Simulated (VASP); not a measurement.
Input of a VASP 6.6.1 run:

Contents of INCAR:

```
PREC = Accurate ; ENCUT = 600
EDIFF = 1E-6 ; ISMEAR = 0
SIGMA = 0.1 ; LREAL = F
LASPH = T ; NELM = 120
ALGO = Normal ; ISIF = 2
LWAVE = F ; LCHARG = F
GGA = PE ; NBANDS = 34
GGA_COMPAT = F
```

The input KPOINTS:

```
regular mesh
0
Gamma
  10 10 10
```

File POSCAR:

```
Bi3F
1.0
    0.0000000000      3.7560782267      3.7560782267
    3.7560782267      0.0000000000      3.7560782267
    3.7560782267      3.7560782267      0.0000000000
Bi F
3 1
Direct
    0.5000000000      0.5000000000      0.5000000000
    0.2500000000      0.2500000000      0.2500000000
    0.7500000000      0.7500000000      0.7500000000
    0.0000000000      0.0000000000      0.0000000000
```

Potentials or basis: VASP PAW PBE potentials, release 64 (Bi_d, F).

The run is started by

```console
$ cat potpaw_PBE.64/Bi_d/POTCAR potpaw_PBE.64/F/POTCAR > POTCAR
$ mpirun -np 1 vasp_std > vasp.out
```

(1) What does it give for the pressure?

(2) Estimate the band gap on the k mesh.

Answers

(1) -0.1 GPa.

(2) zero (bands 26 and 27 overlap by 2.74 eV).

Caveat: spin-orbit coupling is left out, which moves the levels of the heavy elements.

Time and hardware: the PBE single point behind this (4 atoms in its input) took 1.8 min of wall time on one MPI rank of Intel Xeon 6975P-C (Granite Rapids). The host was shared with other jobs, which can slow a run.
